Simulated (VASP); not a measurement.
# Zr3H (Pm-3n) in VASP: single point with PBE

Aim: the single point of Zr3H with PBE.

All numbers are computed with VASP 6.6.1; they aren't measurements. Logs are shortened: lines on timing, memory, paths and dates and some standing lists are left out, and cuts for length are marked.

## Step 1: The cell of the first run

Symmetry: Pm-3n, No. 223, cubic system. The conventional cell has a = 5.369 Å, b = 5.369 Å, c = 5.369 Å, α = 90.00°, β = 90.00°, γ = 90.00°. Zr (site symmetry -4m2) has 10 Zr at 2.68 to 3.29 Å and 4 H at 3.00 Å within 3.5 Å. H (site symmetry m-3) has 12 Zr at 3.00 Å within 4.0 Å.

The cell was generated, and may not be a known phase.

## Step 2: Single point, PBE

File INCAR:

```
SYSTEM = Zr3H
ALGO     = Normal         ! electronic algorithm
EDIFF    = 1E-6           ! SCF threshold, eV
ENCUT    = 500            ! plane-wave cutoff, eV
GGA      = PE             ! functional
GGA_COMPAT= .False.      
ISIF     = 2              ! what is computed and relaxed
ISMEAR   = 0              ! smearing method
LASPH    = .True.         ! aspherical terms in the spheres
LCHARG   = .False.        ! write CHGCAR
LREAL    = .False.        ! projectors in reciprocal space
LWAVE    = .False.        ! write WAVECAR
NBANDS   = 47             ! bands
NELM     = 120            ! most SCF steps
PREC     = Accurate       ! precision mode
SIGMA    = 0.2            ! smearing width, eV
```

File KPOINTS:

```
k-points
0
Gamma
  3 3 3
  0 0 0
```

File POSCAR:

```
Zr3H
1.0
    5.3685790534      0.0000000000      0.0000000000
    0.0000000000      5.3685790534      0.0000000000
    0.0000000000      0.0000000000      5.3685790534
Zr H
6 2
Direct
    0.2500000000      0.5000000000      0.0000000000
    0.7500000000      0.5000000000      0.0000000000
    0.0000000000      0.2500000000      0.5000000000
    0.0000000000      0.7500000000      0.5000000000
    0.5000000000      0.0000000000      0.2500000000
    0.5000000000      0.0000000000      0.7500000000
    0.0000000000      0.0000000000      0.0000000000
    0.5000000000      0.5000000000      0.5000000000
```

Potentials or basis: VASP PAW PBE potentials, release 64 (Zr_sv, H).

Run with:

```sh
$ cat potpaw_PBE.64/Zr_sv/POTCAR potpaw_PBE.64/H/POTCAR > POTCAR
$ mpirun -np 1 vasp_std > vasp.out
```

OUTCAR:

```text
SYSTEM = Zr3H
   EDIFF = 1E-6
   ENCUT = 500
   GGA = PE
   ISIF = 2
   ISMEAR = 0
   LASPH = .True.
   LREAL = .False.
   NELM = 120
   PREC = Accurate

 ion  position               nearest neighbor table
   1  0.250  0.500  0.000-   2 2.68   2 2.68   6 3.29   5 3.29   6 3.29   5 3.29   4 3.29   3 3.29
                             4 3.29   3 3.29
   2  0.750  0.500  0.000-   1 2.68   1 2.68   6 3.29   5 3.29   6 3.29   5 3.29   4 3.29   3 3.29
                             4 3.29   3 3.29
   3  0.000  0.250  0.500-   4 2.68   4 2.68   6 3.29   5 3.29   5 3.29   6 3.29   2 3.29   2 3.29
                             1 3.29   1 3.29
   4  0.000  0.750  0.500-   3 2.68   3 2.68   6 3.29   5 3.29   5 3.29   6 3.29   2 3.29   2 3.29
                             1 3.29   1 3.29
   5  0.500  0.000  0.250-   6 2.68   6 2.68   3 3.29   4 3.29   1 3.29   2 3.29   1 3.29   2 3.29
                             3 3.29   4 3.29
   6  0.500  0.000  0.750-   5 2.68   5 2.68   3 3.29   4 3.29   1 3.29   2 3.29   1 3.29   2 3.29
                             3 3.29   4 3.29
   7  0.000  0.000  0.000-
   8  0.500  0.500  0.500-

  LATTYP: Found a simple cubic cell.
 ALAT       =     5.3685790534

  Lattice vectors:

 A1 = (   5.3685790534,   0.0000000000,   0.0000000000)
 A2 = (   0.0000000000,   5.3685790534,   0.0000000000)
 A3 = (   0.0000000000,   0.0000000000,   5.3685790534)

Analysis of symmetry for initial positions (statically):
=====================================================================
 Subroutine PRICEL returns:
 Original cell was already a primitive cell.

 Routine SETGRP: Setting up the symmetry group for a
 simple cubic supercell.

 Subroutine GETGRP returns: Found 48 space group operations
 (whereof 24 operations were pure point group operations)
 out of a pool of 48 trial point group operations.

The static configuration has the point symmetry T_h .
 The point group associated with its full space group is O_h .

Analysis of symmetry for dynamics (positions and initial velocities):
=====================================================================
 Subroutine PRICEL returns:
 Original cell was already a primitive cell.

 Routine SETGRP: Setting up the symmetry group for a
 simple cubic supercell.

 Subroutine GETGRP returns: Found 48 space group operations
 (whereof 24 operations were pure point group operations)
 out of a pool of 48 trial point group operations.

The dynamic configuration has the point symmetry T_h .
 The point group associated with its full space group is O_h .

 Subroutine INISYM returns: Found 48 space group operations
 (whereof 24 operations are pure point group operations),
 and found     1 'primitive' translations

----------------------------------------------------------------------------------------

                                     Primitive cell

  volume of cell :     154.7313

  direct lattice vectors                    reciprocal lattice vectors
     5.368579053  0.000000000  0.000000000     0.186269028  0.000000000  0.000000000
     0.000000000  5.368579053  0.000000000     0.000000000  0.186269028  0.000000000
     0.000000000  0.000000000  5.368579053     0.000000000  0.000000000  0.186269028

  length of vectors
     5.368579053  5.368579053  5.368579053     0.186269028  0.186269028  0.186269028

  position of ions in fractional coordinates (direct lattice)
     0.250000000  0.500000000  0.000000000
     0.750000000  0.500000000  0.000000000
     0.000000000  0.250000000  0.500000000
     0.000000000  0.750000000  0.500000000
     0.500000000  0.000000000  0.250000000
     0.500000000  0.000000000  0.750000000
     0.000000000  0.000000000  0.000000000
     0.500000000  0.500000000  0.500000000

  ion indices of the primitive-cell ions
   primitive index   ion index
                 1           1
                 2           2
                 3           3
                 4           4
                 5           5
                 6           6
                 7           7
                 8           8

----------------------------------------------------------------------------------------

 KPOINTS: k-points

Automatic generation of k-mesh.
 Grid dimensions read from file:
 generate k-points for:    3    3    3

 Generating k-lattice:

  Cartesian coordinates                     Fractional coordinates (reciprocal lattice)
     0.062089676  0.000000000  0.000000000     0.333333333  0.000000000  0.000000000
     0.000000000  0.062089676  0.000000000     0.000000000  0.333333333  0.000000000
     0.000000000  0.000000000  0.062089676     0.000000000  0.000000000  0.333333333

  Length of vectors
     0.062089676  0.062089676  0.062089676

  Shift w.r.t. Gamma in fractional coordinates (k-lattice)
     0.000000000  0.000000000  0.000000000

 Subroutine IBZKPT returns following result:
 ===========================================

 Found      4 irreducible k-points:

 Following reciprocal coordinates:
            Coordinates               Weight
  0.000000  0.000000  0.000000      1.000000
  0.333333  0.000000  0.000000      6.000000
  0.333333  0.333333  0.000000     12.000000
  0.333333  0.333333  0.333333      8.000000
   k-points           NKPTS =      4   k-points in BZ     NKDIM =      4   number of bands    NBANDS=     47
   number of dos      NEDOS =    301   number of ions     NIONS =      8
   total plane-waves  NPLWV =  64000
   dimension x,y,z NGX =    40 NGY =   40 NGZ =   40
   dimension x,y,z NGXF=    80 NGYF=   80 NGZF=   80
   ions per type =               6   2
   NGX,Y,Z   is equivalent  to a cutoff of  12.39, 12.39, 12.39 a.u.
   NGXF,Y,Z  is equivalent  to a cutoff of  24.77, 24.77, 24.77 a.u.
 SYSTEM =  Zr3H
   PREC   = accura    normal or accurate (medium, high low for compatibility)
   ISTART =      0    job   : 0-new  1-cont  2-samecut
   ICHARG =      2    charge: 1-file 2-atom 10-const
   ISPIN  =      1    spin polarized calculation?
   LNONCOLLINEAR =      F non collinear calculations
   LSORBIT =      F    spin-orbit coupling
   LASPH  =      T    aspherical Exc in radial PAW
   ENCUT  =  500.0 eV  36.75 Ry    6.06 a.u.   9.79  9.79  9.79*2*pi/ulx,y,z
   NELM   =    120;   NELMIN=  2; NELMDL= -5     # of ELM steps
   EDIFF  = 0.1E-05   stopping-criterion for ELM
   LREAL  =      F    real-space projection
   EDIFFG = 0.1E-04   stopping-criterion for IOM
   NSW    =      0    number of steps for IOM
   IBRION =     -1    ionic relax: 0-MD 1-quasi-New 2-CG
   NFREE  =      0    steps in history (QN), initial steepest desc. (CG)
   ISIF   =      2    stress and relaxation
   ISYM   =      2    0-nonsym 1-usesym 2-fastsym
   POTIM  = 0.5000    time-step for ionic-motion
   TEBEG  =    0.0;   TEEND  =   0.0 temperature during run
   PSTRESS=    0.0 pullay stress
   NELECT =      74.0000    total number of electrons
   NUPDOWN=      -1.0000    fix difference up-down
   EMIN   =  10.00;   EMAX   =-10.00  energy-range for DOS
   EFERMI =   0.00;   METHOD = LEGACY
   ISMEAR =     0;   SIGMA  =   0.20  broadening in eV -4-tet -1-fermi 0-gaus
   EFERMI_NEDOS =   21; number of points for ismear=-14 and -15
   IALGO  =     38    algorithm
   IMIX   =      4    mixing-type and parameters
     AMIX     =   0.40;   BMIX     =  1.00
     AMIX_MAG =   1.60;   BMIX_MAG =  1.00
  volume/ion in A,a.u.               =      19.34       130.52
  Fermi-wavevector in a.u.,A,eV,Ry     =   1.280244  2.419310 22.300282  1.639024
  Thomas-Fermi vector in A             =   2.412683
   LORBIT       =      0    0 simple, 1 ext, 2 COOP (PROOUT), +10 PAW based schemes
   GGA     = PE    functional components
   LHFCALC =     F    Hartree Fock is set to
   AEXX    =    0.0000 exact exchange contribution
   IVDW    =     0    specifies the selected vdW correction
   LEPSILON=     F    determine dielectric tensor
   LRPA    =     F    only Hartree local field effects (RPA)
 non-spin polarized calculation
 Gauss-broadening in eV      SIGMA  =   0.20
  energy-cutoff  :      500.00
  volume of cell :      154.73
 maximum number of plane-waves:      3944
 NGX is ok and might be reduce to    40

 number of electron      73.9999997 magnetization

 Free energy of the ion-electron system (eV)
  ---------------------------------------------------
  ext. energy  EPLUGINS =         0.00000000
  ---------------------------------------------------
  free energy    TOTEN  =       -52.44136932 eV

  energy without entropy =      -52.23141375  energy(sigma->0) =      -52.33639154

 E-fermi :   7.8848     XC(G=0): -10.6985

 val. band max:        7.7795317003   @ k =   0.3333   0.3333   0.0000
 cond. band min:       7.9259589707   @ k =   0.3333   0.3333   0.0000
 fundamental gap:      0.1464272705
 Fermi energy:         7.8848226669

 k-point     1 :       0.0000    0.0000    0.0000
  band No.  band energies     occupation
      1     -40.7809      2.00000
      2     -40.6771      2.00000
      3     -40.6771      2.00000
      4     -40.3909      2.00000
      5     -40.3909      2.00000
      6     -40.3909      2.00000
[... 39 lines left out ...]
     46      11.5046      0.00000
     47      11.6168      0.00000

 k-point     2 :       0.3333    0.0000    0.0000
  band No.  band energies     occupation
      1     -40.7455      2.00000
      2     -40.6973      2.00000
      3     -40.6175      2.00000
      4     -40.4707      2.00000
      5     -40.3909      2.00000
      6     -40.3909      2.00000
[... 39 lines left out ...]
     46      10.9576      0.00000
     47      11.2616      0.00000

 k-point     3 :       0.3333    0.3333    0.0000
  band No.  band energies     occupation
      1     -40.7198      2.00000
      2     -40.6546      2.00000
      3     -40.6092      2.00000
      4     -40.4803      2.00000
      5     -40.4629      2.00000
      6     -40.3908      2.00000
[... 39 lines left out ...]
     46      10.2236      0.00000
     47      10.4471      0.00000

 k-point     4 :       0.3333    0.3333    0.3333
  band No.  band energies     occupation
      1     -40.6603      2.00000
      2     -40.6220      2.00000
      3     -40.6220      2.00000
      4     -40.4768      2.00000
      5     -40.4768      2.00000
      6     -40.4645      2.00000
[... 39 lines left out ...]
     46       9.4004      0.00000
     47      10.8291      0.00000

------------------------ aborting loop because EDIFF is reached ----------------------------------------

  FORCE on cell =-STRESS in cart. coord.  units (eV):
  Direction    XX          YY          ZZ          XY          YZ          ZX
  --------------------------------------------------------------------------------------
  -------------------------------------------------------------------------------------
  Total        0.6770339      0.6770339      0.6770339      0.0000000     -0.0000000     -0.0000000
  in kB        7.0104028      7.0104028      7.0104028      0.0000000     -0.0000000     -0.0000000
  external PRESSURE =       7.0104028 kB  Pullay stress =       0.0000000 kB

 VOLUME and BASIS-vectors are now :
 -----------------------------------------------------------------------------
  energy-cutoff  :      500.00
  volume of cell :      154.73
      direct lattice vectors                 reciprocal lattice vectors
     5.368579053  0.000000000  0.000000000     0.186269028  0.000000000  0.000000000
     0.000000000  5.368579053  0.000000000     0.000000000  0.186269028  0.000000000
     0.000000000  0.000000000  5.368579053     0.000000000  0.000000000  0.186269028

 POSITION                                       TOTAL-FORCE (eV/Angst)
 -----------------------------------------------------------------------------------
      1.34214      2.68429      0.00000         0.000000      0.000000      0.000000
      4.02643      2.68429      0.00000        -0.000000     -0.000000      0.000000
      0.00000      1.34214      2.68429         0.000000     -0.000000     -0.000000
      0.00000      4.02643      2.68429        -0.000000      0.000000      0.000000
      2.68429      0.00000      1.34214        -0.000000      0.000000     -0.000000
      2.68429      0.00000      4.02643         0.000000      0.000000      0.000000
      0.00000      0.00000      0.00000        -0.000000      0.000000     -0.000000
      2.68429      2.68429      2.68429        -0.000000      0.000000     -0.000000
 -----------------------------------------------------------------------------------
    total drift:                                0.000000      0.000000     -0.000000

  FREE ENERGIE OF THE ION-ELECTRON SYSTEM (eV)
  ---------------------------------------------------
  free  energy   TOTEN  =       -52.4413693194 eV

  energy  without entropy=      -52.2314137543  energy(sigma->0) =      -52.33639154
```

Wall time 38 s (1 thread of Intel Xeon 8481C, shared host); peak memory 0.24 GiB.

What came out:

```
Free energy            : -52.4414 eV
Pressure               : 0.7 GPa
Band gap on the k mesh : zero (bands 37 and 38 overlap by 0.44 eV)
```

Caveat: the k points lie up to 0.39 Å⁻¹ apart.

The gap in the log of VASP goes by the Fermi energy; the results here count the filled bands.